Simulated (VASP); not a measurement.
Input of a VASP 6.6.1 run:

Contents of INCAR:

```
SYSTEM = Ta2N
  PREC = Accurate
  ENCUT = 520
  EDIFF = 1E-6
  ISMEAR = 0
  SIGMA = 0.15
  LREAL = .FALSE.
  LASPH = .TRUE.
  NELM = 80
  ALGO = Normal
  ISIF = 2
  LWAVE = .FALSE.
  LCHARG = .FALSE.
  GGA = PS
  NBANDS = 20
```

The input KPOINTS:

```
regular mesh
0
G
  18 18 10
  0 0 0
```

POSCAR

```
Ta2N
1.0
    3.0761709470      0.0000000000      0.0000000000
   -1.5380854735      2.6640421865      0.0000000000
    0.0000000000      0.0000000000      5.1202865413
Ta N
2 1
Direct
    0.6666666667      0.3333333333      0.7463700642
    0.3333333333      0.6666666667      0.2536299358
    0.0000000000      0.0000000000      0.0000000000
```

Potentials or basis: VASP PAW PBE potentials, release 64 (Ta_pv, N).

The run is started by

```sh
$ cat potpaw_PBE.64/Ta_pv/POTCAR potpaw_PBE.64/N/POTCAR > POTCAR
$ mpirun -np 1 vasp_std > vasp.out
```

(1) Estimate the pressure.

(2) What does it give for the largest force?

## Answers

(1) -14.8 GPa.

(2) 0.077 eV/Å.

Caveat: the stress differs along the axes, from -22 to -11 GPa; the PAW data sets were made with another functional, which shifts forces and pressure a little.

Run time: the PBEsol single point behind this (3 atoms in its input) needed 72 s (wall time) on one MPI rank of Intel Xeon 6975P-C (Granite Rapids). The host was shared with other jobs.
